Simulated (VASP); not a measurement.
# BeAl3 (P-6m2) in VASP: notebook

BeAl3 is run at these levels: PBE; tasks: single point, relaxation of cell and atoms.

Program: VASP 6.6.1. These are calculated values, not measurements. Logs are shortened: lines on timing, memory, paths and dates and some standing lists are left out, and cuts for length are marked.

### Step 1. The cell of the first run

The structure is hexagonal, space group P-6m2 (No. 187). The conventional cell has a = 2.902 Å, b = 2.902 Å, c = 7.939 Å, α = 90.00°, β = 90.00°, γ = 120.00°. Within 3.3 Å of Be (site symmetry -6m2) lie 6 Al at 2.49 Å and 6 Be at 2.90 Å. Within 3.3 Å of Al (site symmetry 3m) lie 3 Be at 2.49 Å and 9 Al at 2.71 to 2.90 Å. Within 3.6 Å of Al (site symmetry -6m2) lie 12 Al at 2.71 to 2.90 Å.

The cell was generated, and may not be a known phase.

### Step 2. Single point, PBE

INCAR

```
SYSTEM = BeAl3
ALGO = Normal
EDIFF = 1E-6
ENCUT = 520
GGA = PE
ISIF = 2
ISMEAR = 0
LASPH = .True.
LCHARG = .False.
LREAL = .False.
LWAVE = .False.
NBANDS = 14
NELM = 60
PREC = Accurate
SIGMA = 0.1
```

KPOINTS

```
k-points
0
Gamma
  6 6 2
  0 0 0
```

POSCAR

```
BeAl3
1.0
    2.9020707100      0.0000000000      0.0000000000
   -1.4510353500      2.5132669500      0.0000000000
    0.0000000000      0.0000000000      7.9393596900
Be Al
1 3
Direct
    0.3333333300      0.6666666700      0.5000000000
    0.0000000000      0.0000000000      0.7325036900
    0.3333333300      0.6666666700      0.0000000000
    0.0000000000      0.0000000000      0.2674963100
```

Potentials or basis: VASP PAW PBE potentials, release 64 (Be, Al).

Command:

```console
cat potpaw_PBE.64/Be/POTCAR potpaw_PBE.64/Al/POTCAR > POTCAR
mpirun -np 1 vasp_std > vasp.out
```

OUTCAR:

```text
SYSTEM = BeAl3
   EDIFF = 1E-6
   ENCUT = 520
   GGA = PE
   ISIF = 2
   ISMEAR = 0
   LASPH = .True.
   LREAL = .False.
   NELM = 60
   PREC = Accurate

 ion  position               nearest neighbor table
   1  0.333  0.667  0.500-   2 2.49   4 2.49   2 2.49   4 2.49   2 2.49   4 2.49
   2  0.000  0.000  0.733-   1 2.49   1 2.49   1 2.49   3 2.71   3 2.71   3 2.71
   3  0.333  0.667  0.000-   2 2.71   4 2.71   2 2.71   4 2.71   2 2.71   4 2.71
   4  0.000  0.000  0.267-   1 2.49   1 2.49   1 2.49   3 2.71   3 2.71   3 2.71

  LATTYP: Found a hexagonal cell.
 ALAT       =     2.9020707100
 C/A-ratio  =     2.7357568038

  Lattice vectors:

 A1 = (   2.9020707100,   0.0000000000,   0.0000000000)
 A2 = (  -1.4510353500,   2.5132669500,   0.0000000000)
 A3 = (   0.0000000000,   0.0000000000,   7.9393596900)

Analysis of symmetry for initial positions (statically):
=====================================================================
 Subroutine PRICEL returns:
 Original cell was already a primitive cell.

 Routine SETGRP: Setting up the symmetry group for a
 hexagonal supercell.

 Subroutine GETGRP returns: Found 12 space group operations
 (whereof 12 operations were pure point group operations)
 out of a pool of 24 trial point group operations.

The static configuration has the point symmetry D_3h.

Analysis of symmetry for dynamics (positions and initial velocities):
=====================================================================
 Subroutine PRICEL returns:
 Original cell was already a primitive cell.

 Routine SETGRP: Setting up the symmetry group for a
 hexagonal supercell.

 Subroutine GETGRP returns: Found 12 space group operations
 (whereof 12 operations were pure point group operations)
 out of a pool of 24 trial point group operations.

The dynamic configuration has the point symmetry D_3h.

 Subroutine INISYM returns: Found 12 space group operations
 (whereof 12 operations are pure point group operations),
 and found     1 'primitive' translations

----------------------------------------------------------------------------------------

                                     Primitive cell

  volume of cell :      57.9071

  direct lattice vectors                    reciprocal lattice vectors
     2.902070710  0.000000000  0.000000000     0.344581542  0.198944246  0.000000000
    -1.451035350  2.513266950  0.000000000     0.000000000  0.397888493  0.000000000
     0.000000000  0.000000000  7.939359690     0.000000000  0.000000000  0.125954742

  length of vectors
     2.902070710  2.902070700  7.939359690     0.397888492  0.397888493  0.125954742

  position of ions in fractional coordinates (direct lattice)
     0.333333330  0.666666670  0.500000000
     0.000000000  0.000000000  0.732503690
     0.333333330  0.666666670  0.000000000
     0.000000000  0.000000000  0.267496310

  ion indices of the primitive-cell ions
   primitive index   ion index
                 1           1
                 2           2
                 3           3
                 4           4

----------------------------------------------------------------------------------------

 KPOINTS: k-points

Automatic generation of k-mesh.
 Grid dimensions read from file:
 generate k-points for:    6    6    2

 Generating k-lattice:

  Cartesian coordinates                     Fractional coordinates (reciprocal lattice)
     0.057430257  0.033157374  0.000000000     0.166666667  0.000000000  0.000000000
     0.000000000  0.066314749  0.000000000     0.000000000  0.166666667  0.000000000
     0.000000000  0.000000000  0.062977371     0.000000000  0.000000000  0.500000000

  Length of vectors
     0.066314749  0.066314749  0.062977371

  Shift w.r.t. Gamma in fractional coordinates (k-lattice)
     0.000000000  0.000000000  0.000000000

 Subroutine IBZKPT returns following result:
 ===========================================

 Found     14 irreducible k-points:

 Following reciprocal coordinates:
            Coordinates               Weight
  0.000000  0.000000  0.000000      1.000000
  0.166667  0.000000  0.000000      6.000000
  0.333333 -0.000000  0.000000      6.000000
  0.500000  0.000000  0.000000      3.000000
  0.166667  0.166667  0.000000      6.000000
  0.333333  0.166667  0.000000     12.000000
  0.333333  0.333333  0.000000      2.000000
  0.000000  0.000000  0.500000      1.000000
  0.166667  0.000000  0.500000      6.000000
  0.333333 -0.000000  0.500000      6.000000
  0.500000  0.000000  0.500000      3.000000
  0.166667  0.166667  0.500000      6.000000
  0.333333  0.166667  0.500000     12.000000
  0.333333  0.333333  0.500000      2.000000
   k-points           NKPTS =     14   k-points in BZ     NKDIM =     14   number of bands    NBANDS=     14
   number of dos      NEDOS =    301   number of ions     NIONS =      4
   total plane-waves  NPLWV =  34560
   dimension x,y,z NGX =    24 NGY =   24 NGZ =   60
   dimension x,y,z NGXF=    48 NGYF=   48 NGZF=  120
   ions per type =               1   3
   NGX,Y,Z   is equivalent  to a cutoff of  13.75, 13.75, 12.56 a.u.
   NGXF,Y,Z  is equivalent  to a cutoff of  27.50, 27.50, 25.13 a.u.
 SYSTEM =  BeAl3
   PREC   = accura    normal or accurate (medium, high low for compatibility)
   ISTART =      0    job   : 0-new  1-cont  2-samecut
   ICHARG =      2    charge: 1-file 2-atom 10-const
   ISPIN  =      1    spin polarized calculation?
   LNONCOLLINEAR =      F non collinear calculations
   LSORBIT =      F    spin-orbit coupling
   LASPH  =      T    aspherical Exc in radial PAW
   ENCUT  =  520.0 eV  38.22 Ry    6.18 a.u.   5.40  5.40 14.76*2*pi/ulx,y,z
   NELM   =     60;   NELMIN=  2; NELMDL= -5     # of ELM steps
   EDIFF  = 0.1E-05   stopping-criterion for ELM
   LREAL  =      F    real-space projection
   EDIFFG = 0.1E-04   stopping-criterion for IOM
   NSW    =      0    number of steps for IOM
   IBRION =     -1    ionic relax: 0-MD 1-quasi-New 2-CG
   NFREE  =      0    steps in history (QN), initial steepest desc. (CG)
   ISIF   =      2    stress and relaxation
   ISYM   =      2    0-nonsym 1-usesym 2-fastsym
   POTIM  = 0.5000    time-step for ionic-motion
   TEBEG  =    0.0;   TEEND  =   0.0 temperature during run
   PSTRESS=    0.0 pullay stress
   NELECT =      11.0000    total number of electrons
   NUPDOWN=      -1.0000    fix difference up-down
   EMIN   =  10.00;   EMAX   =-10.00  energy-range for DOS
   EFERMI =   0.00;   METHOD = LEGACY
   ISMEAR =     0;   SIGMA  =   0.10  broadening in eV -4-tet -1-fermi 0-gaus
   EFERMI_NEDOS =   21; number of points for ismear=-14 and -15
   IALGO  =     38    algorithm
   IMIX   =      4    mixing-type and parameters
     AMIX     =   0.40;   BMIX     =  1.00
     AMIX_MAG =   1.60;   BMIX_MAG =  1.00
  volume/ion in A,a.u.               =      14.48        97.69
  Fermi-wavevector in a.u.,A,eV,Ry     =   0.941084  1.778391 12.049850  0.885639
  Thomas-Fermi vector in A             =   2.068560
   LORBIT       =      0    0 simple, 1 ext, 2 COOP (PROOUT), +10 PAW based schemes
   GGA     = PE    functional components
   LHFCALC =     F    Hartree Fock is set to
   AEXX    =    0.0000 exact exchange contribution
   IVDW    =     0    specifies the selected vdW correction
   LEPSILON=     F    determine dielectric tensor
   LRPA    =     F    only Hartree local field effects (RPA)
 non-spin polarized calculation
 Gauss-broadening in eV      SIGMA  =   0.10
  energy-cutoff  :      520.00
  volume of cell :       57.91
 maximum number of plane-waves:      1589
 NGX is ok and might be reduce to    24

 number of electron      11.0000000 magnetization

 Free energy of the ion-electron system (eV)
  ---------------------------------------------------
  ext. energy  EPLUGINS =         0.00000000
  ---------------------------------------------------
  free energy    TOTEN  =       -14.20864606 eV

  energy without entropy =      -14.20201749  energy(sigma->0) =      -14.20533177

 E-fermi :   7.6840     XC(G=0): -10.2247

 val. band max:        7.6577358186   @ k =   0.1667   0.1667   0.0000
 cond. band min:       8.0334030365   @ k =   0.3333   0.1667   0.0000
 fundamental gap:      0.3756672179
 Fermi energy:         7.6839839714

 k-point     1 :       0.0000    0.0000    0.0000
  band No.  band energies     occupation
      1      -3.5018      2.00000
      2      -1.5010      2.00000
      3      -0.6319      2.00000
      4       4.5960      2.00000
      5       6.4969      2.00000
      6      15.3501      0.00000
      7      15.6170      0.00000
      8      15.6170      0.00000
      9      16.6861      0.00000
     10      17.7463      0.00000
     11      17.7463      0.00000
     12      18.4612      0.00000
     13      18.4612      0.00000
     14      19.0119      0.00000

 k-point     2 :       0.1667    0.0000    0.0000
  band No.  band energies     occupation
      1      -2.8630      2.00000
      2      -0.8625      2.00000
      3      -0.0429      2.00000
      4       5.1836      2.00000
      5       7.0062      2.00000
      6      11.8211      0.00000
      7      13.5433      0.00000
      8      13.7477      0.00000
      9      14.0073      0.00000
     10      15.8602      0.00000
     11      15.8730      0.00000
     12      16.3224      0.00000
     13      16.6909      0.00000
     14      17.7883      0.00000
[... 173 lines left out ...]
      1       1.1942      2.00000
      2       1.7872      2.00000
      3       4.6732      2.00000
      4       5.0389      2.00000
      5       5.9760      2.00000
      6       6.2681      2.00000
      7       8.5390      0.00000
      8       8.7505      0.00000
      9       9.6622      0.00000
     10       9.7468      0.00000
     11      12.7597      0.00000
     12      12.9366      0.00000
     13      14.7203      0.00000
     14      15.5435      0.00000

 k-point    14 :       0.3333    0.3333    0.5000
  band No.  band energies     occupation
      1       4.0560      2.00000
      2       4.0996      2.00000
      3       4.5709      2.00000
      4       4.6105      2.00000
      5       4.6354      2.00000
      6       4.9404      2.00000
      7       8.2847      0.00000
      8       8.4974      0.00000
      9       9.1855      0.00000
     10       9.2722      0.00000
     11       9.2765      0.00000
     12       9.6749      0.00000
     13      16.5462      0.00000
     14      17.4629      0.00000

------------------------ aborting loop because EDIFF is reached ----------------------------------------

  FORCE on cell =-STRESS in cart. coord.  units (eV):
  Direction    XX          YY          ZZ          XY          YZ          ZX
  --------------------------------------------------------------------------------------
  -------------------------------------------------------------------------------------
  Total       -1.0992471     -1.0992471      5.9347576     -0.0000000     -0.0000000      0.0000000
  in kB      -30.4140203    -30.4140201    164.2031489     -0.0000001     -0.0000000      0.0000000
  external PRESSURE =      34.4583695 kB  Pullay stress =       0.0000000 kB

 VOLUME and BASIS-vectors are now :
 -----------------------------------------------------------------------------
  energy-cutoff  :      520.00
  volume of cell :       57.91
      direct lattice vectors                 reciprocal lattice vectors
     2.902070710  0.000000000  0.000000000     0.344581542  0.198944246  0.000000000
    -1.451035350  2.513266950  0.000000000     0.000000000  0.397888493  0.000000000
     0.000000000  0.000000000  7.939359690     0.000000000  0.000000000  0.125954742

 POSITION                                       TOTAL-FORCE (eV/Angst)
 -----------------------------------------------------------------------------------
     -0.00000      1.67551      3.96968         0.000000     -0.000000      0.000000
      0.00000      0.00000      5.81561        -0.000000     -0.000000     -0.674514
     -0.00000      1.67551      0.00000         0.000000     -0.000000      0.000000
      0.00000      0.00000      2.12375        -0.000000      0.000000      0.674514
 -----------------------------------------------------------------------------------
    total drift:                               -0.000000      0.000000     -0.000000

  FREE ENERGIE OF THE ION-ELECTRON SYSTEM (eV)
  ---------------------------------------------------
  free  energy   TOTEN  =       -14.2086460559 eV

  energy  without entropy=      -14.2020174869  energy(sigma->0) =      -14.20533177
```

Run time: 8.3 s. Hardware: 1 thread of Oxide Virtual Turin-like, shared host; peak memory 0.13 GiB.

What came out:

```yaml
Free_energy: -14.2086 eV
Pressure: 3.4 GPa
Largest_force: 0.675 eV/Å
Band_gap_on_the_k_mesh: zero (an odd number of electrons rules out a gap without spin polarisation)
```

Forces on the atoms (eV/Å):
```
Be   0.000  0.000  0.000
Al   0.000  0.000 -0.675
Al   0.000  0.000  0.000
Al   0.000  0.000  0.675
```

Caveat: the k points lie up to 0.42 Å⁻¹ apart, too coarse for converged energies and pressures of a metal.

(Part 1 of 2 ends here.)

The gap in the log of VASP goes by the Fermi energy; the results here count the filled bands.